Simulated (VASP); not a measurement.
# SnTe (Fm-3m) in VASP: notebook

Runs on SnTe. Level: PBEsol. Tasks: elastic constants.

Everything below comes from runs of VASP 6.6.1. Logs are shortened: lines on timing, memory, paths and dates and some standing lists are left out, and cuts for length are marked.

## Step 1: The cell of the first run

Symmetry: Fm-3m, No. 225, cubic system. The conventional cell has a = 6.289 Å, b = 6.289 Å, c = 6.289 Å, α = 90.00°, β = 90.00°, γ = 90.00°. Within 4.1 Å of Sn (site symmetry m-3m) lie 6 Te at 3.14 Å. Within 4.1 Å of Te (site symmetry m-3m) lie 6 Sn at 3.14 Å.

## Step 2: Elastic constants, PBEsol

The input, INCAR:

```
SYSTEM = SnTe
ALGO = Normal
EDIFF = 1E-8
ENCUT = 600
GGA = PS
IBRION = 6
ISIF = 3
ISMEAR = 0
LASPH = .True.
LCHARG = .False.
LREAL = .False.
LWAVE = .False.
NELM = 60
NFREE = 2
NSW = 1
POTIM = 0.015
PREC = Accurate
SIGMA = 0.01
```

The input, KPOINTS:

```
k-points
0
Gamma
  12 12 12
  0 0 0
```

The input, POSCAR:

```
SnTe
1.0
    0.0000000000      3.1442957934      3.1442957934
    3.1442957934      0.0000000000      3.1442957934
    3.1442957934      3.1442957934      0.0000000000
Sn Te
1 1
Direct
    0.0000000000      0.0000000000      0.0000000000
    0.5000000000      0.5000000000      0.5000000000
```

Potentials or basis: VASP PAW PBE potentials, release 64 (Sn_d, Te).

The run is started by

```console
cat potpaw_PBE.64/Sn_d/POTCAR potpaw_PBE.64/Te/POTCAR > POTCAR
mpirun -np 1 vasp_std > vasp.out
```

OUTCAR:

```text
SYSTEM = SnTe
   EDIFF = 1E-8
   ENCUT = 600
   GGA = PS
   IBRION = 6
   ISIF = 3
   ISMEAR = 0
   LASPH = .True.
   LREAL = .False.
   NELM = 60
   NFREE = 2
   NSW = 1
   POTIM = 0.015
   PREC = Accurate

 ion  position               nearest neighbor table
   1  0.000  0.000  0.000-   2 3.14   2 3.14   2 3.14   2 3.14   2 3.14   2 3.14
   2  0.500  0.500  0.500-   1 3.14   1 3.14   1 3.14   1 3.14   1 3.14   1 3.14

  LATTYP: Found a face centered cubic cell.
 ALAT       =     6.2885915868

  Lattice vectors:

 A1 = (   0.0000000000,   3.1442957934,   3.1442957934)
 A2 = (   3.1442957934,   0.0000000000,   3.1442957934)
 A3 = (   3.1442957934,   3.1442957934,   0.0000000000)

Analysis of symmetry for initial positions (statically):
=====================================================================
 Subroutine PRICEL returns:
 Original cell was already a primitive cell.

 Routine SETGRP: Setting up the symmetry group for a
 face centered cubic supercell.

 Subroutine GETGRP returns: Found 48 space group operations
 (whereof 48 operations were pure point group operations)
 out of a pool of 48 trial point group operations.

The static configuration has the point symmetry O_h .

Analysis of symmetry for dynamics (positions and initial velocities):
=====================================================================
 Subroutine PRICEL returns:
 Original cell was already a primitive cell.

 Routine SETGRP: Setting up the symmetry group for a
 face centered cubic supercell.

 Subroutine GETGRP returns: Found 48 space group operations
 (whereof 48 operations were pure point group operations)
 out of a pool of 48 trial point group operations.

The dynamic configuration has the point symmetry O_h .

 Subroutine INISYM returns: Found 48 space group operations
 (whereof 48 operations are pure point group operations),
 and found     1 'primitive' translations

----------------------------------------------------------------------------------------

                                     Primitive cell

  volume of cell :      62.1728

  direct lattice vectors                    reciprocal lattice vectors
     0.000000000  3.144295793  3.144295793    -0.159018118  0.159018118  0.159018118
     3.144295793  0.000000000  3.144295793     0.159018118 -0.159018118  0.159018118
     3.144295793  3.144295793  0.000000000     0.159018118  0.159018118 -0.159018118

  length of vectors
     4.446705755  4.446705755  4.446705755     0.275427460  0.275427460  0.275427460

  position of ions in fractional coordinates (direct lattice)
     0.000000000  0.000000000  0.000000000
     0.500000000  0.500000000  0.500000000

  ion indices of the primitive-cell ions
   primitive index   ion index
                 1           1
                 2           2

----------------------------------------------------------------------------------------

 KPOINTS: k-points

Automatic generation of k-mesh.
 Grid dimensions read from file:
 generate k-points for:   12   12   12

 Generating k-lattice:

  Cartesian coordinates                     Fractional coordinates (reciprocal lattice)
    -0.013251510  0.013251510  0.013251510     0.083333333  0.000000000  0.000000000
[... 113 lines left out ...]
  Direction    XX          YY          ZZ          XY          YZ          ZX
  --------------------------------------------------------------------------------------
  -------------------------------------------------------------------------------------
  Total        0.0095110      0.0095110      0.0095110      0.0000000      0.0000000     -0.0000000
  in kB        0.2450971      0.2450971      0.2450971      0.0000000      0.0000000     -0.0000000
  external PRESSURE =       0.2450971 kB  Pullay stress =       0.0000000 kB
[... 89 lines left out ...]
  FREE ENERGIE OF THE ION-ELECTRON SYSTEM (eV)
  ---------------------------------------------------
  free  energy   TOTEN  =        -8.3329786800 eV

  energy  without entropy=       -8.3329786800  energy(sigma->0) =       -8.33297868

[... ionic steps 4 to 14 ...]

--------------------------------------- Ionic step       15  -------------------------------------------

 number of electron      19.9999998 magnetization

------------------------ aborting loop because EDIFF is reached ----------------------------------------
[... 67 lines left out ...]
--------------------------------------- Ionic step       17  -------------------------------------------

 number of electron      19.9999998 magnetization

 Free energy of the ion-electron system (eV)
  ---------------------------------------------------
  ext. energy  EPLUGINS =         0.00000000
  ---------------------------------------------------
  free energy    TOTEN  =        -8.33948925 eV

  energy without entropy =       -8.33948925  energy(sigma->0) =       -8.33948925

 E-fermi :   6.8741     XC(G=0):  -9.6802

 val. band max:        6.8262876093   @ k =   0.5000   0.0000   0.0000
 cond. band min:       6.9909852118   @ k =   0.5000   0.0000   0.0000
 fundamental gap:      0.1646976025
 Fermi energy:         6.8741217610

 k-point     1 :       0.0000    0.0000    0.0000
  band No.  band energies     occupation
      1     -14.9006      2.00000
      2     -14.9005      2.00000
      3     -14.8934      2.00000
      4     -14.8933      2.00000
      5     -14.8933      2.00000
      6      -5.9836      2.00000
      7       2.1965      2.00000
      8       4.7335      2.00000
      9       4.7343      2.00000
     10       4.7343      2.00000
     11      10.2270      0.00000
     12      10.2270      0.00000
     13      10.2293      0.00000
     14      11.5885      0.00000
[... 377 lines left out ...]
      1     -14.9080      2.00000
      2     -14.9043      2.00000
      3     -14.8906      2.00000
      4     -14.8871      2.00000
      5     -14.8857      2.00000
      6      -4.5773      2.00000
      7      -1.2629      2.00000
      8       3.3255      2.00000
      9       4.5656      2.00000
     10       5.4937      2.00000
     11       8.0032      0.00000
     12       8.1214      0.00000
     13       9.9799      0.00000
     14      13.3556      0.00000

 [... further k-points ...]

------------------------ aborting loop because EDIFF is reached ----------------------------------------

  FORCE on cell =-STRESS in cart. coord.  units (eV):
  Direction    XX          YY          ZZ          XY          YZ          ZX
  --------------------------------------------------------------------------------------
  -------------------------------------------------------------------------------------
  Total        0.0126174      0.0101947      0.0101947     -0.0000000      0.0000000      0.0000000
  in kB        0.3251471      0.2627146      0.2627146     -0.0000000      0.0000000      0.0000000
  external PRESSURE =       0.2835254 kB  Pullay stress =       0.0000000 kB
[... 17 lines left out ...]
  FREE ENERGIE OF THE ION-ELECTRON SYSTEM (eV)
  ---------------------------------------------------
  free  energy   TOTEN  =        -8.3394892454 eV

  energy  without entropy=       -8.3394892454  energy(sigma->0) =       -8.33948925

 INTERNAL STRAIN TENSORS FROM STRAINED CELLS
 ============================================

 INTERNAL STRAIN TENSOR FOR ION    1 for displacements in x,y,z  (eV/Angst):
          X           Y           Z          XY          YZ          ZX
  --------------------------------------------------------------------------------
  x    -0.00000     0.00000     0.00000     0.00000    -0.00000     0.00000
  y    -0.00000     0.00000     0.00000     0.00000     0.00000     0.00000
  z     0.00000    -0.00000    -0.00000    -0.00000     0.00000    -0.00000

 INTERNAL STRAIN TENSORS FROM DISPLACED ATOMS
 ============================================

 INTERNAL STRAIN TENSOR FOR ION    1 for displacements in x,y,z  (eV/Angst):
          X           Y           Z          XY          YZ          ZX
  --------------------------------------------------------------------------------
  x     0.00000     0.00000     0.00000     0.00000     0.00000     0.00000
  y     0.00000     0.00000     0.00000     0.00000     0.00000     0.00000
  z     0.00000     0.00000     0.00000     0.00000     0.00000     0.00000

 INTERNAL STRAIN TENSOR FOR ION    2 for displacements in x,y,z  (eV/Angst):
          X           Y           Z          XY          YZ          ZX
  --------------------------------------------------------------------------------
  x     0.00000     0.00000     0.00000     0.00000     0.00000     0.00000
  y     0.00000     0.00000     0.00000     0.00000     0.00000     0.00000
  z     0.00000     0.00000     0.00000     0.00000     0.00000     0.00000

 Eigenvectors and eigenvalues of the dynamical matrix
 ----------------------------------------------------

   1 f  =    0.910456 THz     5.720563 2PiTHz   30.369538 cm-1     3.765341 meV
             X         Y         Z           dx          dy          dz
      0.000000  0.000000  0.000000     0.000000    0.000000    0.719606
      3.144296  3.144296  3.144296     0.000000   -0.000000   -0.694383
[... 21 lines left out ...]
   6 f/i=    0.000195 THz     0.001226 2PiTHz    0.006507 cm-1     0.000807 meV
             X         Y         Z           dx          dy          dz
      0.000000  0.000000  0.000000    -0.593186    0.346935   -0.099666
      3.144296  3.144296  3.144296    -0.614733    0.359537   -0.103287

--------------------------------------------------------------------------------------------------------

 ELASTIC MODULI CONTR FROM IONIC RELAXATION (kBar)
 Direction    XX          YY          ZZ          XY          YZ          ZX
 --------------------------------------------------------------------------------
 XX           0.0000      0.0000      0.0000      0.0000      0.0000      0.0000
 YY           0.0000      0.0000      0.0000      0.0000      0.0000      0.0000
 ZZ           0.0000      0.0000      0.0000      0.0000      0.0000      0.0000
 XY           0.0000      0.0000      0.0000      0.0000      0.0000      0.0000
 YZ           0.0000      0.0000      0.0000      0.0000      0.0000      0.0000
 ZX           0.0000      0.0000      0.0000      0.0000      0.0000      0.0000
 --------------------------------------------------------------------------------

 TOTAL ELASTIC MODULI (kBar)
 Direction    XX          YY          ZZ          XY          YZ          ZX
 --------------------------------------------------------------------------------
 XX        1379.6931     25.1115     25.1115     -0.0000     -0.0000     -0.0000
 YY          25.1115   1379.6931     25.1115     -0.0000     -0.0000      0.0000
 ZZ          25.1115     25.1115   1379.6931     -0.0000      0.0000      0.0000
 XY          -0.0000     -0.0000     -0.0000    172.9689      0.0000     -0.0000
 YZ          -0.0000     -0.0000      0.0000      0.0000    172.9689      0.0000
 ZX          -0.0000      0.0000      0.0000     -0.0000      0.0000    172.9689
 --------------------------------------------------------------------------------
```

It took 69 min on 1 thread of Intel Xeon 8259CL, shared host; peak memory 0.93 GiB.

Results:

```yaml
Elastic_constants_C11_C12_C44: 138, 3, 17 GPa
Voigt_bulk_modulus: 48 GPa
Highest_phonon_frequency_at_Γ_LO-TO_splitting_left_out: 30 cm⁻¹
```

Phonon frequencies in cm⁻¹ (negative: imaginary):
| q point | frequencies |
| --- | --- |
| (0.000, 0.000, 0.000) | 0 0 0 30 30 30 |

Elastic tensor in Voigt notation (GPa, in the Cartesian axes of the cell as first typed):
```
138   3   3   0   0   0
  3 138   3   0   0   0
  3   3 138   0   0   0
  0   0   0  17   0   0
  0   0   0   0  17   0
  0   0   0   0   0  17
```

Clamped-ion elastic tensor (GPa):
```
138   3   3   0   0   0
  3 138   3   0   0   0
  3   3 138   0   0   0
  0   0   0  17   0   0
  0   0   0   0  17   0
  0   0   0   0   0  17
```

Caveat: the PAW data sets were made with another functional, which shifts forces and pressure a little; spin-orbit coupling is left out, which moves the levels of the heavy elements.

## Step 3: Elastic constants, PBEsol

The input, INCAR:

```
PREC     = Accurate       # precision mode
ENCUT    = 600            # plane-wave cutoff, eV
EDIFF    = 1E-8           # SCF threshold, eV
ISMEAR   = 0              # smearing method
SIGMA    = 0.01           # smearing width, eV
LREAL    = F              # projectors in reciprocal space
LASPH    = T              # aspherical terms in the spheres
NELM     = 60             # most SCF steps
ALGO     = Normal         # electronic algorithm
ISIF     = 3              # what is computed and relaxed
LWAVE    = F              # write WAVECAR
LCHARG   = T              # write CHGCAR
GGA      = PS             # functional
IBRION   = 6              # ionic algorithm
NFREE    = 2            
POTIM    = 0.015          # step
NSW      = 1              # ionic steps
```

The input, KPOINTS:

```
regular mesh
0
Gamma
  12 12 12
```

POSCAR is that of step 2.

Potentials or basis: VASP PAW PBE potentials, release 64 (Sn_d, Te).

The run is started by

```console
cat potpaw_PBE.64/Sn_d/POTCAR potpaw_PBE.64/Te/POTCAR > POTCAR
mpirun -np 1 vasp_std > vasp.out
```

Run time: 30 min. Hardware: 1 thread of Intel Xeon Platinum 8488C (Sapphire Rapids), shared host; peak memory 0.91 GiB.

It converged, with:

```
Elastic constants C11, C12, C44                         : 138, 3, 17 GPa
Voigt bulk modulus                                      : 48 GPa
Highest phonon frequency at Γ, LO-TO splitting left out : 30 cm⁻¹
```

Phonon frequencies in cm⁻¹ (negative: imaginary):
```tsv
q point	frequencies
(0.000, 0.000, 0.000)	0 0 0 30 30 30
```

Elastic tensor in Voigt notation (GPa, in the Cartesian axes of the cell as first typed):
```
138   3   3   0   0   0
  3 138   3   0   0   0
  3   3 138   0   0   0
  0   0   0  17   0   0
  0   0   0   0  17   0
  0   0   0   0   0  17
```

Clamped-ion elastic tensor (GPa):
```
138   3   3   0   0   0
  3 138   3   0   0   0
  3   3 138   0   0   0
  0   0   0  17   0   0
  0   0   0   0  17   0
  0   0   0   0   0  17
```

Caveat: the PAW data sets were made with another functional, which shifts forces and pressure a little; spin-orbit coupling is left out, which moves the levels of the heavy elements.
